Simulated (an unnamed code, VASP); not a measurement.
One calculation of GdN, two programs

```xyz
4
Lattice="4.2935 0.0000 0.0000 0.0000 4.2935 0.0000 0.0000 0.0000 3.5673" Properties=species:S:1:pos:R:3 pbc="T T T"
Gd    2.1468    0.0000    0.8871
Gd    0.0000    2.1468    2.6802
N     0.0000    0.0000    0.0000
N     2.1468    2.1468    0.0000
```

Alike in both runs: task single point; functional RPBE; k mesh 8 × 8 × 10; occupations gaussian, width 0.05 eV; collinear spin.

|  | VASP | unnamed code |
| --- | --- | --- |
| version | VASP 6.6.1 | unnamed code |
| potentials or method | VASP PAW PBE potentials, release 64 (Gd, N) | scalar-relativistic, plane waves, PAW |
| plane-wave cutoff (eV) | 520 | 420 |
| valence electrons in the cell | 46 | 46 |

```tsv
	VASP	unnamed code	unnamed code less VASP
pressure (GPa)	3.2	3.1	-0.15
traceless stress, the component that is largest in VASP (GPa)	-0.74	-0.54	+0.202
rms of the force components (eV/Å)	0.042	0.034	-0.0082
net moment per atom (μB)	0.00	0.00	0.000
size of the moment on the site where the two differ most (μB)	6.73	6.76	+0.023
```

VASP's potentials were made for PBE, not for RPBE. Site moments also hang on the region over which each program counts them. Atom by atom the forces differ by 0.008 eV/Å (rms over components). With one functional, cell and mesh, what is left measures potentials, basis and numerics.

Spin-orbit coupling is off throughout.

Time and hardware:

|  | VASP | unnamed code |
| --- | --- | --- |
| wall time | not given | 34 s |
| run on | 1 core | 2 threads |
| processor | Intel Xeon Platinum 8259CL (Skylake/Cascade Lake) | Arm Neoverse V2 |
| launch command | `mpirun -np 1 vasp_std > vasp.out` | `dft run input.yaml --threads 2 --pin off --max-ram 2662MiB --backend cpu --events-out ev --progress --plain --runs-dir out` |

Each time is that of a single run on a host shared with other jobs, which can slow it. A time includes anything else that the run computed. The unnamed code was a development build. These times show the scale of the cost.
